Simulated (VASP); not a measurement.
# In2Se3 (Pm-3m) in VASP: single point with PBE

Aim: the single point of In2Se3 with PBE.

Program: VASP 6.6.1. These are calculated values, not measurements. Logs are shortened: lines on timing, memory, paths and dates and some standing lists are left out, and cuts for length are marked.

## Step 1: The cell of the first run

Symmetry: Pm-3m, No. 221, cubic system. The conventional cell has a = 5.248 Å, b = 5.248 Å, c = 5.248 Å, α = 90.00°, β = 90.00°, γ = 90.00°. Within 3.5 Å of In (site symmetry m-3m) lie 6 Se at 2.62 Å. Within 4.9 Å of In (site symmetry m-3m) lie 12 Se at 3.71 Å and 8 In at 4.54 Å. Se (site symmetry 4/mmm) has 2 In at 2.62 Å within 3.5 Å.

## Step 2: Single point, PBE

File INCAR:

```
SYSTEM = In2Se3
PREC = Accurate ; ENCUT = 520
EDIFF = 1E-6 ; ISMEAR = 0
SIGMA = 0.1 ; LREAL = .FALSE.
LASPH = .TRUE. ; NELM = 60
ALGO = Normal ; ISIF = 2
LWAVE = .FALSE. ; LCHARG = .TRUE.
GGA = PE ; LELF = .TRUE.
LVHAR = .TRUE. ; NBANDS = 30
```

File KPOINTS:

```
Automatic mesh
0
G
  4 4 4
  0 0 0
```

File POSCAR:

```
In2Se3
1.0
    5.2475088500      0.0000000000      0.0000000000
    0.0000000000      5.2475088500      0.0000000000
    0.0000000000      0.0000000000      5.2475088500
In Se
2 3
Direct
    0.5000000000      0.5000000000      0.5000000000
    0.0000000000      0.0000000000      0.0000000000
    0.0000000000      0.5000000000      0.5000000000
    0.5000000000      0.0000000000      0.5000000000
    0.5000000000      0.5000000000      0.0000000000
```

Potentials or basis: VASP PAW PBE potentials, release 64 (In_d, Se).

Command:

```console
cat potpaw_PBE.64/In_d/POTCAR potpaw_PBE.64/Se/POTCAR > POTCAR
mpirun -np 1 vasp_std > vasp.out
```

OUTCAR:

```text
SYSTEM = In2Se3
   PREC = Accurate
   ENCUT = 520
   EDIFF = 1E-6
   ISMEAR = 0
   LREAL = .FALSE.
   LASPH = .TRUE.
   NELM = 60
   ISIF = 2
   GGA = PE

 ion  position               nearest neighbor table
   1  0.500  0.500  0.500-   3 2.62   4 2.62   5 2.62   5 2.62   4 2.62   3 2.62
   2  0.000  0.000  0.000-
   3  0.000  0.500  0.500-   1 2.62   1 2.62
   4  0.500  0.000  0.500-   1 2.62   1 2.62
   5  0.500  0.500  0.000-   1 2.62   1 2.62

  LATTYP: Found a simple cubic cell.
 ALAT       =     5.2475088500

  Lattice vectors:

 A1 = (   5.2475088500,   0.0000000000,   0.0000000000)
 A2 = (   0.0000000000,   5.2475088500,   0.0000000000)
 A3 = (   0.0000000000,   0.0000000000,   5.2475088500)

Analysis of symmetry for initial positions (statically):
=====================================================================
 Subroutine PRICEL returns:
 Original cell was already a primitive cell.

 Routine SETGRP: Setting up the symmetry group for a
 simple cubic supercell.

 Subroutine GETGRP returns: Found 48 space group operations
 (whereof 48 operations were pure point group operations)
 out of a pool of 48 trial point group operations.

The static configuration has the point symmetry O_h .

Analysis of symmetry for dynamics (positions and initial velocities):
=====================================================================
 Subroutine PRICEL returns:
 Original cell was already a primitive cell.

 Routine SETGRP: Setting up the symmetry group for a
 simple cubic supercell.

 Subroutine GETGRP returns: Found 48 space group operations
 (whereof 48 operations were pure point group operations)
 out of a pool of 48 trial point group operations.

The dynamic configuration has the point symmetry O_h .

 Subroutine INISYM returns: Found 48 space group operations
 (whereof 48 operations are pure point group operations),
 and found     1 'primitive' translations

----------------------------------------------------------------------------------------

                                     Primitive cell

  volume of cell :     144.4972

  direct lattice vectors                    reciprocal lattice vectors
     5.247508850  0.000000000  0.000000000     0.190566615  0.000000000  0.000000000
     0.000000000  5.247508850  0.000000000     0.000000000  0.190566615  0.000000000
     0.000000000  0.000000000  5.247508850     0.000000000  0.000000000  0.190566615

  length of vectors
     5.247508850  5.247508850  5.247508850     0.190566615  0.190566615  0.190566615

  position of ions in fractional coordinates (direct lattice)
     0.500000000  0.500000000  0.500000000
     0.000000000  0.000000000  0.000000000
     0.000000000  0.500000000  0.500000000
     0.500000000  0.000000000  0.500000000
     0.500000000  0.500000000  0.000000000

  ion indices of the primitive-cell ions
   primitive index   ion index
                 1           1
                 2           2
                 3           3
                 4           4
                 5           5

----------------------------------------------------------------------------------------

 KPOINTS: Automatic mesh

Automatic generation of k-mesh.
 Grid dimensions read from file:
 generate k-points for:    4    4    4

 Generating k-lattice:

  Cartesian coordinates                     Fractional coordinates (reciprocal lattice)
     0.047641654  0.000000000  0.000000000     0.250000000  0.000000000  0.000000000
     0.000000000  0.047641654  0.000000000     0.000000000  0.250000000  0.000000000
     0.000000000  0.000000000  0.047641654     0.000000000  0.000000000  0.250000000

  Length of vectors
     0.047641654  0.047641654  0.047641654

  Shift w.r.t. Gamma in fractional coordinates (k-lattice)
     0.000000000  0.000000000  0.000000000

 Subroutine IBZKPT returns following result:
 ===========================================

 Found     10 irreducible k-points:

 Following reciprocal coordinates:
            Coordinates               Weight
  0.000000  0.000000  0.000000      1.000000
  0.250000  0.000000  0.000000      6.000000
  0.500000  0.000000  0.000000      3.000000
  0.250000  0.250000  0.000000     12.000000
  0.500000  0.250000  0.000000     12.000000
  0.500000  0.500000  0.000000      3.000000
  0.250000  0.250000  0.250000      8.000000
  0.500000  0.250000  0.250000     12.000000
  0.500000  0.500000  0.250000      6.000000
  0.500000  0.500000  0.500000      1.000000
   k-points           NKPTS =     10   k-points in BZ     NKDIM =     10   number of bands    NBANDS=     30
   number of dos      NEDOS =    301   number of ions     NIONS =      5
   total plane-waves  NPLWV =  64000
   dimension x,y,z NGX =    40 NGY =   40 NGZ =   40
   dimension x,y,z NGXF=    80 NGYF=   80 NGZF=   80
   ions per type =               2   3
   NGX,Y,Z   is equivalent  to a cutoff of  12.67, 12.67, 12.67 a.u.
   NGXF,Y,Z  is equivalent  to a cutoff of  25.34, 25.34, 25.34 a.u.
 SYSTEM =  In2Se3
   PREC   = accura    normal or accurate (medium, high low for compatibility)
   ISTART =      0    job   : 0-new  1-cont  2-samecut
   ICHARG =      2    charge: 1-file 2-atom 10-const
   ISPIN  =      1    spin polarized calculation?
   LNONCOLLINEAR =      F non collinear calculations
   LSORBIT =      F    spin-orbit coupling
   LASPH  =      T    aspherical Exc in radial PAW
   ENCUT  =  520.0 eV  38.22 Ry    6.18 a.u.   9.76  9.76  9.76*2*pi/ulx,y,z
   NELM   =     60;   NELMIN=  2; NELMDL= -5     # of ELM steps
   EDIFF  = 0.1E-05   stopping-criterion for ELM
   LREAL  =      F    real-space projection
   EDIFFG = 0.1E-04   stopping-criterion for IOM
   NSW    =      0    number of steps for IOM
   IBRION =     -1    ionic relax: 0-MD 1-quasi-New 2-CG
   NFREE  =      0    steps in history (QN), initial steepest desc. (CG)
   ISIF   =      2    stress and relaxation
   ISYM   =      2    0-nonsym 1-usesym 2-fastsym
   POTIM  = 0.5000    time-step for ionic-motion
   TEBEG  =    0.0;   TEEND  =   0.0 temperature during run
   PSTRESS=    0.0 pullay stress
   NELECT =      44.0000    total number of electrons
   NUPDOWN=      -1.0000    fix difference up-down
   EMIN   =  10.00;   EMAX   =-10.00  energy-range for DOS
   EFERMI =   0.00;   METHOD = LEGACY
   ISMEAR =     0;   SIGMA  =   0.10  broadening in eV -4-tet -1-fermi 0-gaus
   EFERMI_NEDOS =   21; number of points for ismear=-14 and -15
   IALGO  =     38    algorithm
   IMIX   =      4    mixing-type and parameters
     AMIX     =   0.40;   BMIX     =  1.00
     AMIX_MAG =   1.60;   BMIX_MAG =  1.00
  volume/ion in A,a.u.               =      28.90       195.02
  Fermi-wavevector in a.u.,A,eV,Ry     =   1.101385  2.081316 16.504537  1.213049
  Thomas-Fermi vector in A             =   2.237811
   LORBIT       =      0    0 simple, 1 ext, 2 COOP (PROOUT), +10 PAW based schemes
   GGA     = PE    functional components
   LHFCALC =     F    Hartree Fock is set to
   AEXX    =    0.0000 exact exchange contribution
   IVDW    =     0    specifies the selected vdW correction
   LEPSILON=     F    determine dielectric tensor
   LRPA    =     F    only Hartree local field effects (RPA)
 non-spin polarized calculation
 Gauss-broadening in eV      SIGMA  =   0.10
  energy-cutoff  :      520.00
  volume of cell :      144.50
 maximum number of plane-waves:      3912
 NGX is ok and might be reduce to    40
   NGX = 19   NGY = 19   NGZ = 19

 number of electron      44.0000020 magnetization

 Free energy of the ion-electron system (eV)
  ---------------------------------------------------
  ext. energy  EPLUGINS =         0.00000000
  ---------------------------------------------------
  free energy    TOTEN  =       -14.95985355 eV

  energy without entropy =      -14.89259508  energy(sigma->0) =      -14.92622431

 E-fermi :   2.9807     XC(G=0):  -9.0544

 val. band max:        2.9648994416   @ k =   0.2500   0.2500   0.2500
 cond. band min:       2.9823861061   @ k =   0.5000   0.5000   0.0000
 fundamental gap:      0.0174866645
 Fermi energy:         2.9806779274

 k-point     1 :       0.0000    0.0000    0.0000
  band No.  band energies     occupation
      1     -11.5501      2.00000
      2     -11.5501      2.00000
      3     -11.0301      2.00000
      4     -11.0301      2.00000
      5     -11.0301      2.00000
      6     -10.3679      2.00000
[... 22 lines left out ...]
     29       8.8941      0.00000
     30       9.3089      0.00000

 k-point     2 :       0.2500    0.0000    0.0000
  band No.  band energies     occupation
      1     -11.5490      2.00000
      2     -11.4761      2.00000
      3     -11.0332      2.00000
      4     -11.0332      2.00000
      5     -11.0299      2.00000
      6     -10.3671      2.00000
[... 22 lines left out ...]
     29       9.8048      0.00000
     30      10.0230      0.00000

 k-point     3 :       0.5000    0.0000    0.0000
  band No.  band energies     occupation
      1     -11.5478      2.00000
      2     -11.4032      2.00000
      3     -11.0364      2.00000
      4     -11.0364      2.00000
      5     -11.0298      2.00000
      6     -10.3667      2.00000
[... 22 lines left out ...]
     29       9.9362      0.00000
     30      11.2403      0.00000

 k-point     4 :       0.2500    0.2500    0.0000
  band No.  band energies     occupation
      1     -11.5152      2.00000
      2     -11.4256      2.00000
      3     -11.0367      2.00000
      4     -11.0333      2.00000
      5     -11.0331      2.00000
      6     -10.3687      2.00000
[... 154 lines left out ...]
     29       9.9412      0.00000
     30      10.5841      0.00000

 k-point     9 :       0.5000    0.5000    0.2500
  band No.  band energies     occupation
      1     -11.3825      2.00000
      2     -11.2654      2.00000
      3     -11.0435      2.00000
      4     -11.0400      2.00000
      5     -11.0400      2.00000
      6     -10.3774      2.00000
[... 22 lines left out ...]
     29       7.7870      0.00000
     30      10.0650      0.00000

 k-point    10 :       0.5000    0.5000    0.5000
  band No.  band energies     occupation
      1     -11.2654      2.00000
      2     -11.2654      2.00000
      3     -11.0433      2.00000
      4     -11.0433      2.00000
      5     -11.0433      2.00000
      6     -10.3799      2.00000
[... 22 lines left out ...]
     29       8.2213      0.00000
     30      10.0809      0.00000

------------------------ aborting loop because EDIFF is reached ----------------------------------------

  FORCE on cell =-STRESS in cart. coord.  units (eV):
  Direction    XX          YY          ZZ          XY          YZ          ZX
  --------------------------------------------------------------------------------------
  -------------------------------------------------------------------------------------
  Total        2.3843984      2.3843984      2.3843984      0.0000000      0.0000000     -0.0000000
  in kB       26.4380768     26.4380768     26.4380768      0.0000000      0.0000000     -0.0000000
  external PRESSURE =      26.4380768 kB  Pullay stress =       0.0000000 kB

 VOLUME and BASIS-vectors are now :
 -----------------------------------------------------------------------------
  energy-cutoff  :      520.00
  volume of cell :      144.50
      direct lattice vectors                 reciprocal lattice vectors
     5.247508850  0.000000000  0.000000000     0.190566615  0.000000000  0.000000000
     0.000000000  5.247508850  0.000000000     0.000000000  0.190566615  0.000000000
     0.000000000  0.000000000  5.247508850     0.000000000  0.000000000  0.190566615

 POSITION                                       TOTAL-FORCE (eV/Angst)
 -----------------------------------------------------------------------------------
      2.62375      2.62375      2.62375         0.000000      0.000000      0.000000
      0.00000      0.00000      0.00000         0.000000      0.000000      0.000000
      0.00000      2.62375      2.62375         0.000000      0.000000      0.000000
      2.62375      0.00000      2.62375         0.000000      0.000000      0.000000
      2.62375      2.62375      0.00000         0.000000      0.000000      0.000000
 -----------------------------------------------------------------------------------
    total drift:                               -0.000000      0.000000     -0.000000

  FREE ENERGIE OF THE ION-ELECTRON SYSTEM (eV)
  ---------------------------------------------------
  free  energy   TOTEN  =       -14.9598535462 eV

  energy  without entropy=      -14.8925950810  energy(sigma->0) =      -14.92622431
```

It took 70 s on 1 thread of Intel Xeon Platinum 8259CL at 2.50GHz (Skylake/Cascade Lake), shared host; peak memory 0.24 GiB.

What came out:

| Property | Result |
| --- | --- |
| Free energy | -14.9599 eV |
| Pressure | 2.6 GPa |
| Band gap on the k mesh | zero (band 22 reaches 3.61 eV, above the bottom of band 23 at 2.51 eV) |

Levels at points of the mesh, in eV from the Fermi level:
```csv
k point,band 19,band 20,band 21,band 22,band 23,band 24
"(0.00, 0.00, 0.00)",-0.53,-0.53,-0.53,-0.47,-0.47,-0.47
"(0.50, 0.00, 0.00)",-1.27,-0.89,-0.34,-0.34,-0.10,2.24
"(0.50, 0.50, 0.00)",-1.03,-1.03,-0.57,0.00,0.62,3.05
"(0.50, 0.50, 0.50)",0.03,0.03,0.63,0.63,0.63,4.04
```

Caveat: spin-orbit coupling is left out, which moves the levels of the heavy elements.
